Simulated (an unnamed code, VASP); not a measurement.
## TiAl3 in VASP and in the unnamed code

```
CELL_PARAMETERS angstrom
2.81167 -0.01966 -0.01866
-0.03241 4.64216 -0.01009
-0.03220 -0.01056 4.93494
ATOMIC_POSITIONS crystal
Ti 0.97326 0.48855 0.17604
Al 0.50336 0.52369 0.67454
Al 0.47355 0.04187 0.30828
Al 0.00481 0.99692 0.84632
```

Change from the starting cell: kmesh displaced: [8, 4, 4] Gamma-centred.

Alike in both runs: task single point; functional r2SCAN; k mesh 8 × 4 × 4; occupations gaussian, width 0.1 eV; no spin polarisation.

|  | VASP | unnamed code |
| --- | --- | --- |
| version | VASP 6.6.1 | unnamed code |
| potentials or method | VASP PAW PBE potentials, release 64 (Ti_sv, Al) | scalar-relativistic, plane waves, PAW |
| plane-wave cutoff (eV) | 520 | 500 |
| valence electrons in the cell | 21 | 21 |

The unnamed code gave:

| Quantity | Value |
| --- | --- |
| gap on the k mesh at the Fermi level (eV) | none |
| pressure (GPa) | 1.4 |
| traceless stress, the component that is largest in VASP (GPa) | -1.10 |
| rms of the force components (eV/Å) | 0.793 |

Question: Which values does VASP return?

Answer: gap on the k mesh at the Fermi level (eV): none; pressure (GPa): 1.3; traceless stress, the component that is largest in VASP (GPa): -1.10; rms of the force components (eV/Å): 0.798.

VASP's potentials were made for PBE, not for r2SCAN. Atom by atom the forces differ by 0.007 eV/Å (rms over components). A gap of «none» marks a metal or a gap that the smearing closes.

Time and hardware:

- unnamed code: 24 s of wall time on 1 thread of an Intel Xeon at 2.5 GHz (Skylake/Cascade Lake), started by `dft run input.yaml --threads 1 --pin off --max-ram 2560MiB --backend cpu --events-out ev --progress --plain --runs-dir out`.

Each run was timed once on a shared host, so it is rough. A run may also have computed things that aren't shown. The unnamed code was a development build.
